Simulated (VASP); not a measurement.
Crystal: TiSi.

```
CELL_PARAMETERS angstrom
3.79895 0.00000 0.00000
0.00000 1.80670 2.13948
0.00000 -1.80670 2.13948
ATOMIC_POSITIONS crystal
Ti 0.00000 0.04484 0.04484
Si 0.50000 0.55666 0.55666
```

| Property | Result |
| --- | --- |
| Program | VASP 6.6.1 |
| Task | relaxation of cell and atoms |
| Functional | r2SCAN |
| Dispersion | D4 |
| Potentials or basis | VASP PAW PBE potentials, release 64 (Ti_sv, Si) |
| Cutoff | 550 eV |
| k mesh | 4 × 5 × 5, shifted |
| Occupations | methfessel-paxton, width 0.2 eV |
| Spin | no spin polarisation |

At the start: pressure -2.0 GPa; volume 14.68 Å³/atom.

Task: How do energy, volume and symmetry change on relaxing?

Result: Over 13 steps the energy falls by 4.8 meV/atom and the volume is 14.54 Å³/atom (-1.0 %); space group Amm2 (No. 38, to 0.1 Å) before, Cmmm (No. 65, to 0.1 Å).

Step by step:
| step | energy change (eV) | largest force (eV/Å) | pressure (GPa) | volume (Å³) |
| --- | --- | --- | --- | --- |
| 1 | 0.0000 | 0.0701 | -2.03 | 29.37 |
| 2 | -0.0041 | 0.0712 | 2.30 | 28.58 |
| 3 | -0.0057 | 0.0711 | 0.73 | 28.85 |
| 4 | -0.0079 | 0.0599 | 0.33 | 28.97 |
| 5 | -0.0088 | 0.0451 | -0.17 | 29.13 |
| 6 | -0.0088 | 0.0469 | -0.12 | 29.11 |
| 7 | -0.0091 | 0.0368 | 0.06 | 29.08 |
| 8 | -0.0093 | 0.0229 | 0.31 | 29.04 |
| 9 | -0.0095 | 0.0147 | 0.03 | 29.09 |
| 10 | -0.0095 | 0.0071 | -0.24 | 29.14 |
| 11 | -0.0095 | 0.0093 | -0.17 | 29.12 |
| 12 | -0.0096 | 0.0045 | -0.09 | 29.10 |
| 13 | -0.0096 | 0.0006 | -0.02 | 29.08 |

Final structure:
```
Ti Si
1.0
     3.72137    0.00000    0.00000
     0.00000    1.80404    2.16612
     0.00000   -1.80404    2.16612
Ti Si
1 1
Direct
  0.00000 0.05080 0.05080
  0.50000 0.55070 0.55070
```

Caveat: the k points lie up to 0.45 Å⁻¹ apart in the final cell, too coarse for converged energies and pressures of a metal; the PAW data sets were made with another functional, which shifts forces and pressure a little.

Run time: the r2SCAN+D4 cell relaxation behind this (2 atoms in its input) took 7.4 min of wall time on one MPI rank of Intel Xeon 8481C. Launch command: `mpirun -np 1 vasp_std > vasp.out`. The host was shared with other jobs.
